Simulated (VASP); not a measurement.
# Ca2C in VASP: settings compared, part 2 of 2

VASP 6.6.1. Earlier steps stand in the parts before.

### 3 Single point, PBE (strain along [111] +4.0%)

File INCAR:

```
  PREC = Accurate
  ENCUT = 520
  EDIFF = 1E-6
  ISMEAR = -1
  SIGMA = 0.02
  LREAL = False
  LASPH = True
  NELM = 100
  ALGO = Normal
  ISIF = 2
  LWAVE = False
  LCHARG = False
  GGA = PE
  NBANDS = 19
```

File KPOINTS:

```
Automatic mesh
0
Gamma
  8 8 8
```

File POSCAR:

```
Ca2C
1.0
    0.0834288106      3.2120092072      3.2120092072
    3.2120092072      0.0834288106      3.2120092072
    3.2120092072      3.2120092072      0.0834288106
C Ca
1 2
Direct
    0.0000000000      0.0000000000      0.0000000000
    0.2504703402      0.2504703402      0.2504703402
    0.7495296598      0.7495296598      0.7495296598
```

Potentials or basis: VASP PAW PBE potentials, release 64 (C, Ca_sv).

Run with:

```console
$ cat potpaw_PBE.64/C/POTCAR potpaw_PBE.64/Ca_sv/POTCAR > POTCAR
$ mpirun -np 1 vasp_std > vasp.out
```

Wall time 2 min (1 thread of AMD EPYC 7R43 (Zen 3), shared host); peak memory 0.21 GiB.

The run converged. Its results:

```
Free energy            : -12.0561 eV
Pressure               : -1.1 GPa
Band gap on the k mesh : 0.22 eV
```

Forces on the atoms (eV/Å):
```
C    0.000  0.000  0.000
Ca  -0.001 -0.001 -0.001
Ca   0.001  0.001  0.001
```

Stress tensor (GPa, compression positive):
```
-1.07 -0.26 -0.26
-0.26 -1.07 -0.26
-0.26 -0.26 -1.07
```

Levels at points of the mesh, in eV from the valence-band top:
```tsv
k point	band 8	band 9	band 10	band 11	band 12	band 13	band 14	band 15	band 16	band 17
(0.00, 0.00, 0.00)	-21.16	-8.32	-1.08	-0.96	-0.96	0.64	1.87	1.87	5.51	5.67
(0.50, 0.00, 0.00)	-21.35	-7.73	-1.91	-0.44	-0.36	2.59	2.81	2.98	3.82	4.34
(0.50, 0.50, 0.00)	-21.06	-7.61	-1.99	-0.07	0.00	0.22	2.39	2.66	4.60	4.64
(0.50, 0.50, 0.50)	-21.36	-7.78	-2.07	-0.38	-0.38	2.87	2.98	2.98	3.94	4.28
```

Caveat: the cell differs from its parent crystal (strain along [111] +4.0%); the structure was generated, so it needn't be the stable form of Ca2C; semilocal functionals underestimate gaps, and a narrow one can read as zero. A k mesh can miss the band edges.

### 4 Single point, r2SCAN (uniaxial z strain +2.0%)

File POSCAR:

```
Ca2C
1.0
    0.0000000000      3.1285803966      3.1911520045
    3.1285803966      0.0000000000      3.1911520045
    3.1285803966      3.1285803966      0.0000000000
C Ca
1 2
Direct
    0.0000000000      0.0000000000      0.0000000000
    0.2500000000      0.2500000000      0.2500000000
    0.7500000000      0.7500000000      0.7500000000
```

File INCAR.step1:

```
SYSTEM = Ca2C
PREC = Accurate ; ENCUT = 520
ISMEAR = -1 ; SIGMA = 0.02
LREAL = .False. ; LASPH = .True.
NELM = 60 ; NBANDS = 19
GGA = PE ; ALGO = Normal
EDIFF = 1E-4 ; LWAVE = .True.
LCHARG = .False.
```

File INCAR.step2:

```
SYSTEM = Ca2C
PREC = Accurate ; ENCUT = 520
EDIFF = 1E-7 ; ISMEAR = -1
SIGMA = 0.02 ; LREAL = .False.
LASPH = .True. ; NELM = 60
ALGO = Normal ; ISIF = 2
LWAVE = .False. ; LCHARG = .False.
METAGGA = R2SCAN ; LMIXTAU = .True.
NBANDS = 19 ; ISTART = 1
```

File KPOINTS:

```
Automatic mesh
0
Gamma
  8 8 8
  0 0 0
```

Run with:

```console
$ cat potpaw_PBE.64/C/POTCAR potpaw_PBE.64/Ca_sv/POTCAR > POTCAR
$ cp INCAR.step1 INCAR
$ mpirun -np 1 vasp_std > vasp.out
$ cp INCAR.step2 INCAR
$ mpirun -np 1 vasp_std > vasp.out
```

Wall time 11 min (1 thread of AMD EPYC 7R43 (Zen 3), shared host); peak memory 0.22 GiB.

It converged, with:

| Property | Result |
| --- | --- |
| Free energy | -23.2941 eV |
| Pressure | -0.7 GPa |
| Band gap on the k mesh | 0.32 eV |

Stress tensor (GPa, compression positive):
```
 0.22  0.00  0.00
 0.00  0.22  0.00
 0.00  0.00 -2.65
```

Levels at points of the mesh, in eV from the valence-band top:
| k point | band 10 | band 11 | band 12 | band 13 | band 14 | band 15 |
| --- | --- | --- | --- | --- | --- | --- |
| (0.00, 0.00, 0.00) | -1.14 | -1.06 | -1.06 | 1.00 | 2.17 | 2.17 |
| (0.50, 0.00, 0.00) | -1.97 | -0.48 | -0.40 | 3.00 | 3.22 | 3.33 |
| (0.50, 0.50, 0.00) | -2.05 | 0.00 | 0.00 | 0.32 | 2.98 | 2.99 |
| (0.50, 0.00, 0.50) | -1.97 | -0.09 | -0.05 | 0.40 | 2.82 | 3.10 |

Caveat: the cell differs from its parent crystal (uniaxial z strain +2.0%); the structure was generated, so it needn't be the stable form of Ca2C; semilocal functionals underestimate gaps, and a narrow one can read as zero; the PAW data sets were made with another functional, which shifts forces and pressure a little.

### 5 Single point, PBE (shear xy strain +2.5%)

File INCAR:

```
PREC     = Accurate       # precision mode
ENCUT    = 520            # plane-wave cutoff, eV
EDIFF    = 1E-6           # SCF threshold, eV
ISMEAR   = -1             # smearing method
SIGMA    = 0.02           # smearing width, eV
LREAL    = False          # projectors in reciprocal space
LASPH    = True           # aspherical terms in the spheres
NELM     = 100            # most SCF steps
ALGO     = Normal         # electronic algorithm
ISIF     = 2              # what is computed and relaxed
LWAVE    = False          # write WAVECAR
LCHARG   = True           # write CHGCAR
GGA      = PE             # functional
LELF     = True           # ELF
LVHAR    = True         
NBANDS   = 19             # bands
```

File KPOINTS:

```
Automatic mesh
0
Gamma
  8 8 8
```

File POSCAR:

```
Ca2C
1.0
    0.0391072550      3.1285803966      3.1285803966
    3.1285803966      0.0391072550      3.1285803966
    3.1676876515      3.1676876515     -0.0000000001
C Ca
1 2
Direct
    0.0000000000      0.0000000000      0.0000000000
    0.2500000000      0.2500000000      0.2500000000
    0.7500000000      0.7500000000      0.7500000000
```

Run with:

```console
$ cat potpaw_PBE.64/C/POTCAR potpaw_PBE.64/Ca_sv/POTCAR > POTCAR
$ mpirun -np 1 vasp_std > vasp.out
```

Wall time 4.3 min (1 thread of AMD EPYC 7R43 (Zen 3), shared host); peak memory 0.23 GiB.

It converged, with:

- Free energy: -12.0600 eV
- Pressure: 1.0 GPa
- Largest force: 0.005 eV/Å
- Band gap on the k mesh: 0.17 eV

Forces on the atoms (eV/Å):
```
C    0.000  0.000  0.000
Ca   0.000  0.000 -0.005
Ca   0.000  0.000  0.005
```

Stress tensor (GPa, compression positive):
```
 0.97 -0.39  0.00
-0.39  0.97  0.00
 0.00  0.00  0.95
```

Levels at points of the mesh, in eV from the valence-band top:
```
           k point  band 8  band 9  band 10  band 11  band 12  band 13  band 14  band 15  band 16  band 17
(0.00, 0.00, 0.00)  -21.07   -8.41    -1.15    -1.10    -1.06     0.77     1.83     1.83     5.71     5.77
(0.50, 0.00, 0.00)  -21.29   -7.79    -1.94    -0.47    -0.43     2.61     2.88     2.98     4.10     4.42
(0.50, 0.50, 0.00)  -20.95   -7.66    -2.05    -0.07     0.00     0.17     2.45     2.67     4.70     4.73
(0.00, 0.00, 0.50)  -21.29   -7.81    -2.02    -0.46    -0.42     2.74     2.93     3.02     4.09     4.38
(0.50, 0.00, 0.50)  -20.95   -7.66    -2.05    -0.04    -0.03     0.17     2.44     2.66     4.71     4.71
```

Caveat: the cell differs from its parent crystal (shear xy strain +2.5%); the structure was generated, so it needn't be the stable form of Ca2C; semilocal functionals underestimate gaps, and a narrow one can read as zero. A k mesh can miss the band edges.

### 6 Single point, r2SCAN (epitaxial xy strain +1.5%)

File POSCAR:

```
Ca2C
1.0
    0.0000000000      3.1755091025      3.1236217027
    3.1755091025      0.0000000000      3.1236217027
    3.1755091025      3.1755091025      0.0000000000
C Ca
1 2
Direct
    0.0000000000      0.0000000000      0.0000000000
    0.2500000000      0.2500000000      0.2500000000
    0.7500000000      0.7500000000      0.7500000000
```

File INCAR.step1:

```
SYSTEM = Ca2C
PREC = Accurate ; ENCUT = 520
ISMEAR = 0 ; SIGMA = 0.01
LREAL = .False. ; LASPH = .True.
NELM = 100 ; NBANDS = 19
GGA = PE ; ALGO = Normal
EDIFF = 1E-4 ; LWAVE = .True.
LCHARG = .False.
```

File INCAR.step2:

```
SYSTEM = Ca2C
PREC = Accurate ; ENCUT = 520
EDIFF = 1E-6 ; ISMEAR = 0
SIGMA = 0.01 ; LREAL = .False.
LASPH = .True. ; NELM = 100
ALGO = Normal ; ISIF = 2
LWAVE = .False. ; LCHARG = .False.
METAGGA = R2SCAN ; LMIXTAU = .True.
NBANDS = 19 ; ISTART = 1
```

File KPOINTS:

```
Automatic mesh
0
Gamma
  8 8 8
  0 0 0
```

Potentials or basis: VASP PAW PBE potentials, release 64 (C, Ca_sv).

Run with:

```console
$ cat potpaw_PBE.64/C/POTCAR potpaw_PBE.64/Ca_sv/POTCAR > POTCAR
$ cp INCAR.step1 INCAR
$ mpirun -np 1 vasp_std > vasp.out
$ cp INCAR.step2 INCAR
$ mpirun -np 1 vasp_std > vasp.out
```

Wall time 14 min (1 thread of AMD EPYC 7R43 (Zen 3), shared host); peak memory 0.22 GiB.

The run converged. Its results:

* Free energy: -23.2935 eV
* Pressure: -1.2 GPa
* Band gap on the k mesh: 0.38 eV

Stress tensor (GPa, compression positive):
```
-1.96  0.00  0.00
 0.00 -1.96  0.00
 0.00  0.00  0.37
```

Levels at points of the mesh, in eV from the valence-band top:
| k point | band 8 | band 9 | band 10 | band 11 | band 12 | band 13 | band 14 | band 15 | band 16 | band 17 |
| --- | --- | --- | --- | --- | --- | --- | --- | --- | --- | --- |
| (0.00, 0.00, 0.00) | -21.94 | -8.91 | -1.07 | -1.07 | -1.01 | 0.99 | 2.19 | 2.19 | 6.09 | 6.09 |
| (0.50, 0.00, 0.00) | -22.14 | -8.34 | -1.95 | -0.45 | -0.38 | 3.01 | 3.24 | 3.32 | 4.52 | 4.80 |
| (0.50, 0.50, 0.00) | -21.84 | -8.20 | -1.93 | -0.07 | -0.07 | 0.44 | 2.78 | 3.15 | 5.00 | 5.00 |
| (0.50, 0.00, 0.50) | -21.84 | -8.20 | -2.00 | -0.03 | 0.00 | 0.38 | 2.92 | 3.05 | 5.08 | 5.20 |

Caveat: the cell differs from its parent crystal (epitaxial xy strain +1.5%); the structure was generated, so it needn't be the stable form of Ca2C; semilocal functionals underestimate gaps, and a narrow one can read as zero; the PAW data sets were made with another functional, which shifts forces and pressure a little.

### 7 Summary

```tsv
level	cell	smearing	gap on the mesh (eV)	pressure (GPa)
PBE	a = 4.454, b = 4.454, c = 4.491 Å, angles 59.7, 59.7, 60.5°, 3 atoms, atomic positions A	fermi-dirac 0.02 eV	0.18	-0.6
PBE	a = 4.543 Å, angles 58.3°, 3 atoms, atomic positions B	fermi-dirac 0.02 eV	0.22	-1.1
r2SCAN	a = 4.469, b = 4.469, c = 4.424 Å, angles 60.3, 60.3, 59.3°, 3 atoms, atomic positions A	fermi-dirac 0.02 eV	0.32	-0.7
PBE	a = 4.425, b = 4.425, c = 4.480 Å, angles 59.6, 59.6, 59.2°, 3 atoms, atomic positions A	fermi-dirac 0.02 eV	0.17	1.0
r2SCAN	a = 4.454, b = 4.454, c = 4.491 Å, angles 59.7, 59.7, 60.5°, 3 atoms, atomic positions A	gaussian 0.01 eV	0.38	-1.2
```

Alike in all rows: task single point; potentials or basis VASP PAW PBE potentials, release 64 (C, Ca_sv); no spin polarisation; k mesh 8 × 8 × 8; cutoff (eV) 520.

Caveats: the structure was generated, so it needn't be the stable form of Ca2C; semilocal functionals underestimate gaps, and a narrow one can read as zero; the PAW data sets were made with another functional, which shifts forces and pressure a little (at least some runs).

Total energies depend on the potentials used, so only differences within one code and one set of settings carry meaning.
